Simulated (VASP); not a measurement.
# WCl (P2_13) in VASP: single point with PBE

Aim: the single point of WCl with PBE.

Program: VASP 6.6.1. These are calculated values, not measurements. Logs are shortened: lines on timing, memory, paths and dates and some standing lists are left out, and cuts for length are marked.

## Step 1: The cell of the first run

Symmetry: P2_13, No. 198, cubic system. Conventional cell: a = 5.099 Å, b = 5.099 Å, c = 5.099 Å, α = 90.00°, β = 90.00°, γ = 90.00°. W (site symmetry 3) has 7 Cl at 2.41 to 3.26 Å and 6 W at 3.16 Å within 3.3 Å. Cl (site symmetry 3) has 7 W at 2.41 to 3.26 Å and 6 Cl at 3.25 Å within 3.3 Å.

The cell was generated, and may not be a known phase.

## Step 2: Single point, PBE

INCAR reads:

```
SYSTEM = WCl
PREC = Accurate
ENCUT = 500
EDIFF = 1E-6
ISMEAR = 0
SIGMA = 0.2
LREAL = .False.
LASPH = .True.
NELM = 120
ALGO = Normal
ISIF = 2
LWAVE = .False.
LCHARG = .False.
GGA = PE
NBANDS = 52
GGA_COMPAT = .False.
```

KPOINTS reads:

```
regular mesh
0
Gamma
  3 3 3
  0 0 0
```

POSCAR reads:

```
WCl
1.0
    5.0991373369      0.0000000000      0.0000000000
    0.0000000000      5.0991373369      0.0000000000
    0.0000000000      0.0000000000      5.0991373369
W Cl
4 4
Direct
    0.9066118912      0.5933881088      0.4066118912
    0.5933881088      0.4066118912      0.9066118912
    0.4066118912      0.9066118912      0.5933881088
    0.0933881088      0.0933881088      0.0933881088
    0.1865771898      0.3134228102      0.6865771898
    0.3134228102      0.6865771898      0.1865771898
    0.6865771898      0.1865771898      0.3134228102
    0.8134228102      0.8134228102      0.8134228102
```

Potentials or basis: VASP PAW PBE potentials, release 64 (W_sv, Cl).

Command:

```
$ cat potpaw_PBE.64/W_sv/POTCAR potpaw_PBE.64/Cl/POTCAR > POTCAR
$ mpirun -np 1 vasp_std > vasp.out
```

OUTCAR:

```text
SYSTEM = WCl
   PREC = Accurate
   ENCUT = 500
   EDIFF = 1E-6
   ISMEAR = 0
   LREAL = .False.
   LASPH = .True.
   NELM = 120
   ISIF = 2
   GGA = PE

 ion  position               nearest neighbor table
   1  0.907  0.593  0.407-   6 2.41   7 2.41   8 2.41   5 2.47   3 3.16   4 3.16   2 3.16   2 3.16
                             4 3.16   3 3.16
   2  0.593  0.407  0.907-   5 2.41   7 2.41   8 2.41   6 2.47   3 3.16   4 3.16   1 3.16   1 3.16
                             3 3.16   4 3.16
   3  0.407  0.907  0.593-   8 2.41   6 2.41   5 2.41   7 2.47   2 3.16   4 3.16   1 3.16   4 3.16
                             2 3.16   1 3.16
   4  0.093  0.093  0.093-   7 2.41   6 2.41   5 2.41   8 2.47   2 3.16   3 3.16   1 3.16   3 3.16
                             1 3.16   2 3.16
   5  0.187  0.313  0.687-   2 2.41   3 2.41   4 2.41   1 2.47
   6  0.313  0.687  0.187-   1 2.41   3 2.41   4 2.41   2 2.47
   7  0.687  0.187  0.313-   4 2.41   2 2.41   1 2.41   3 2.47
   8  0.813  0.813  0.813-   3 2.41   2 2.41   1 2.41   4 2.47

  LATTYP: Found a simple cubic cell.
 ALAT       =     5.0991373369

  Lattice vectors:

 A1 = (   5.0991373369,   0.0000000000,   0.0000000000)
 A2 = (   0.0000000000,   5.0991373369,   0.0000000000)
 A3 = (   0.0000000000,   0.0000000000,   5.0991373369)

Analysis of symmetry for initial positions (statically):
=====================================================================
 Subroutine PRICEL returns:
 Original cell was already a primitive cell.

 Routine SETGRP: Setting up the symmetry group for a
 simple cubic supercell.

 Subroutine GETGRP returns: Found 12 space group operations
 (whereof  3 operations were pure point group operations)
 out of a pool of 48 trial point group operations.

The static configuration has the point symmetry C_3 .
 The point group associated with its full space group is T   .

Analysis of symmetry for dynamics (positions and initial velocities):
=====================================================================
 Subroutine PRICEL returns:
 Original cell was already a primitive cell.

 Routine SETGRP: Setting up the symmetry group for a
 simple cubic supercell.

 Subroutine GETGRP returns: Found 12 space group operations
 (whereof  3 operations were pure point group operations)
 out of a pool of 48 trial point group operations.

The dynamic configuration has the point symmetry C_3 .
 The point group associated with its full space group is T   .

 Subroutine INISYM returns: Found 12 space group operations
 (whereof  3 operations are pure point group operations),
 and found     1 'primitive' translations

----------------------------------------------------------------------------------------

                                     Primitive cell

  volume of cell :     132.5837

  direct lattice vectors                    reciprocal lattice vectors
     5.099137337  0.000000000  0.000000000     0.196111604  0.000000000  0.000000000
     0.000000000  5.099137337  0.000000000     0.000000000  0.196111604  0.000000000
     0.000000000  0.000000000  5.099137337     0.000000000  0.000000000  0.196111604

  length of vectors
     5.099137337  5.099137337  5.099137337     0.196111604  0.196111604  0.196111604

  position of ions in fractional coordinates (direct lattice)
     0.906611891  0.593388109  0.406611891
     0.593388109  0.406611891  0.906611891
     0.406611891  0.906611891  0.593388109
     0.093388109  0.093388109  0.093388109
     0.186577190  0.313422810  0.686577190
     0.313422810  0.686577190  0.186577190
     0.686577190  0.186577190  0.313422810
     0.813422810  0.813422810  0.813422810

  ion indices of the primitive-cell ions
   primitive index   ion index
                 1           1
                 2           2
                 3           3
                 4           4
                 5           5
                 6           6
                 7           7
                 8           8

----------------------------------------------------------------------------------------

 KPOINTS: regular mesh

Automatic generation of k-mesh.
 Grid dimensions read from file:
 generate k-points for:    3    3    3

 Generating k-lattice:

  Cartesian coordinates                     Fractional coordinates (reciprocal lattice)
     0.065370535  0.000000000  0.000000000     0.333333333  0.000000000  0.000000000
     0.000000000  0.065370535  0.000000000     0.000000000  0.333333333  0.000000000
     0.000000000  0.000000000  0.065370535     0.000000000  0.000000000  0.333333333

  Length of vectors
     0.065370535  0.065370535  0.065370535

  Shift w.r.t. Gamma in fractional coordinates (k-lattice)
     0.000000000  0.000000000  0.000000000

 Subroutine IBZKPT returns following result:
 ===========================================

 Found      4 irreducible k-points:

 Following reciprocal coordinates:
            Coordinates               Weight
  0.000000  0.000000  0.000000      1.000000
  0.333333  0.000000  0.000000      6.000000
  0.333333  0.333333  0.000000     12.000000
  0.333333  0.333333  0.333333      8.000000
   k-points           NKPTS =      4   k-points in BZ     NKDIM =      4   number of bands    NBANDS=     52
   number of dos      NEDOS =    301   number of ions     NIONS =      8
   total plane-waves  NPLWV =  64000
   dimension x,y,z NGX =    40 NGY =   40 NGZ =   40
   dimension x,y,z NGXF=    80 NGYF=   80 NGZF=   80
   ions per type =               4   4
   NGX,Y,Z   is equivalent  to a cutoff of  13.04, 13.04, 13.04 a.u.
   NGXF,Y,Z  is equivalent  to a cutoff of  26.08, 26.08, 26.08 a.u.
 SYSTEM =  WCl
   PREC   = accura    normal or accurate (medium, high low for compatibility)
   ISTART =      0    job   : 0-new  1-cont  2-samecut
   ICHARG =      2    charge: 1-file 2-atom 10-const
   ISPIN  =      1    spin polarized calculation?
   LNONCOLLINEAR =      F non collinear calculations
   LSORBIT =      F    spin-orbit coupling
   LASPH  =      T    aspherical Exc in radial PAW
   ENCUT  =  500.0 eV  36.75 Ry    6.06 a.u.   9.30  9.30  9.30*2*pi/ulx,y,z
   NELM   =    120;   NELMIN=  2; NELMDL= -5     # of ELM steps
   EDIFF  = 0.1E-05   stopping-criterion for ELM
   LREAL  =      F    real-space projection
   EDIFFG = 0.1E-04   stopping-criterion for IOM
   NSW    =      0    number of steps for IOM
   IBRION =     -1    ionic relax: 0-MD 1-quasi-New 2-CG
   NFREE  =      0    steps in history (QN), initial steepest desc. (CG)
   ISIF   =      2    stress and relaxation
   ISYM   =      2    0-nonsym 1-usesym 2-fastsym
   POTIM  = 0.5000    time-step for ionic-motion
   TEBEG  =    0.0;   TEEND  =   0.0 temperature during run
   PSTRESS=    0.0 pullay stress
   NELECT =      84.0000    total number of electrons
   NUPDOWN=      -1.0000    fix difference up-down
   EMIN   =  10.00;   EMAX   =-10.00  energy-range for DOS
   EFERMI =   0.00;   METHOD = LEGACY
   ISMEAR =     0;   SIGMA  =   0.20  broadening in eV -4-tet -1-fermi 0-gaus
   EFERMI_NEDOS =   21; number of points for ismear=-14 and -15
   IALGO  =     38    algorithm
   IMIX   =      4    mixing-type and parameters
     AMIX     =   0.40;   BMIX     =  1.00
     AMIX_MAG =   1.60;   BMIX_MAG =  1.00
  volume/ion in A,a.u.               =      16.57       111.84
  Fermi-wavevector in a.u.,A,eV,Ry     =   1.406062  2.657072 26.898869  1.977011
  Thomas-Fermi vector in A             =   2.528460
   LORBIT       =      0    0 simple, 1 ext, 2 COOP (PROOUT), +10 PAW based schemes
   GGA     = PE    functional components
   LHFCALC =     F    Hartree Fock is set to
   AEXX    =    0.0000 exact exchange contribution
   IVDW    =     0    specifies the selected vdW correction
   LEPSILON=     F    determine dielectric tensor
   LRPA    =     F    only Hartree local field effects (RPA)
 non-spin polarized calculation
 Gauss-broadening in eV      SIGMA  =   0.20
  energy-cutoff  :      500.00
  volume of cell :      132.58
 maximum number of plane-waves:      3407
 NGX is ok and might be reduce to    40

 number of electron      84.0000027 magnetization

 Free energy of the ion-electron system (eV)
  ---------------------------------------------------
  ext. energy  EPLUGINS =         0.00000000
  ---------------------------------------------------
  free energy    TOTEN  =       -50.53780108 eV

  energy without entropy =      -50.46754670  energy(sigma->0) =      -50.50267389

 E-fermi :   9.9212     XC(G=0): -12.0310

 val. band max:        9.8575067207   @ k =   0.3333   0.3333   0.3333
 cond. band min:      10.0163030815   @ k =   0.3333   0.3333   0.3333
 fundamental gap:      0.1587963608
 Fermi energy:         9.9211884383

 k-point     1 :       0.0000    0.0000    0.0000
  band No.  band energies     occupation
      1     -64.6825      2.00000
      2     -64.6641      2.00000
      3     -64.6641      2.00000
      4     -64.6641      2.00000
      5     -29.0460      2.00000
      6     -29.0460      2.00000
[... 44 lines left out ...]
     51      12.1361      0.00000
     52      12.1361      0.00000

 k-point     2 :       0.3333    0.0000    0.0000
  band No.  band energies     occupation
      1     -64.6789      2.00000
      2     -64.6709      2.00000
      3     -64.6630      2.00000
      4     -64.6618      2.00000
      5     -29.0787      2.00000
      6     -29.0664      2.00000
[... 44 lines left out ...]
     51      12.3121      0.00000
     52      12.4038      0.00000

 k-point     3 :       0.3333    0.3333    0.0000
  band No.  band energies     occupation
      1     -64.6763      2.00000
      2     -64.6717      2.00000
      3     -64.6641      2.00000
      4     -64.6625      2.00000
      5     -29.0784      2.00000
      6     -29.0624      2.00000
[... 44 lines left out ...]
     51      12.4100      0.00000
     52      12.6795      0.00000

 k-point     4 :       0.3333    0.3333    0.3333
  band No.  band energies     occupation
      1     -64.6739      2.00000
      2     -64.6709      2.00000
      3     -64.6657      2.00000
      4     -64.6641      2.00000
      5     -29.0801      2.00000
      6     -29.0660      2.00000
[... 44 lines left out ...]
     51      11.9929      0.00000
     52      12.3525      0.00000

------------------------ aborting loop because EDIFF is reached ----------------------------------------

  FORCE on cell =-STRESS in cart. coord.  units (eV):
  Direction    XX          YY          ZZ          XY          YZ          ZX
  --------------------------------------------------------------------------------------
  -------------------------------------------------------------------------------------
  Total        0.0939539      0.0939539      0.0939539      0.0000000      0.0000000     -0.0000000
  in kB        1.1353645      1.1353645      1.1353645      0.0000000      0.0000000     -0.0000000
  external PRESSURE =       1.1353645 kB  Pullay stress =       0.0000000 kB

 VOLUME and BASIS-vectors are now :
 -----------------------------------------------------------------------------
  energy-cutoff  :      500.00
  volume of cell :      132.58
      direct lattice vectors                 reciprocal lattice vectors
     5.099137337  0.000000000  0.000000000     0.196111604  0.000000000  0.000000000
     0.000000000  5.099137337  0.000000000     0.000000000  0.196111604  0.000000000
     0.000000000  0.000000000  5.099137337     0.000000000  0.000000000  0.196111604

 POSITION                                       TOTAL-FORCE (eV/Angst)
 -----------------------------------------------------------------------------------
      4.62294      3.02577      2.07337        -0.053688      0.053688     -0.053688
      3.02577      2.07337      4.62294         0.053688     -0.053688     -0.053688
      2.07337      4.62294      3.02577        -0.053688     -0.053688      0.053688
      0.47620      0.47620      0.47620         0.053688      0.053688      0.053688
      0.95138      1.59819      3.50095         0.002457     -0.002457      0.002457
      1.59819      3.50095      0.95138        -0.002457      0.002457      0.002457
      3.50095      0.95138      1.59819         0.002457      0.002457     -0.002457
      4.14775      4.14775      4.14775        -0.002457     -0.002457     -0.002457
 -----------------------------------------------------------------------------------
    total drift:                                0.000000      0.000000     -0.000000

  FREE ENERGIE OF THE ION-ELECTRON SYSTEM (eV)
  ---------------------------------------------------
  free  energy   TOTEN  =       -50.5378010752 eV

  energy  without entropy=      -50.4675467043  energy(sigma->0) =      -50.50267389
```

It took 32 s on 1 thread of Intel Xeon (Emerald Rapids), shared host; peak memory 0.24 GiB.

What came out:

| Quantity | Value |
| --- | --- |
| Free energy | -50.5378 eV |
| Pressure | 0.1 GPa |
| Largest force | 0.093 eV/Å |
| Band gap on the k mesh | zero (bands 42 and 43 overlap by 0.58 eV) |

Forces in eV/Å, atoms in the order of the input:
```
W   -0.054  0.054 -0.054
W    0.054 -0.054 -0.054
W   -0.054 -0.054  0.054
W    0.054  0.054  0.054
Cl   0.002 -0.002  0.002
Cl  -0.002  0.002  0.002
Cl   0.002  0.002 -0.002
Cl  -0.002 -0.002 -0.002
```

Levels at points of the mesh, in eV from the Fermi level:
```tsv
k point	band 38	band 39	band 40	band 41	band 42	band 43	band 44	band 45
(0.00, 0.00, 0.00)	-2.04	-2.04	-0.16	-0.16	0.52	0.52	0.52	0.88
```

Caveat: the k points lie up to 0.41 Å⁻¹ apart, too coarse for converged energies and pressures of a metal; spin-orbit coupling is left out, which moves the levels of the heavy elements.

The gap in the log of VASP goes by the Fermi energy; the results here count the filled bands.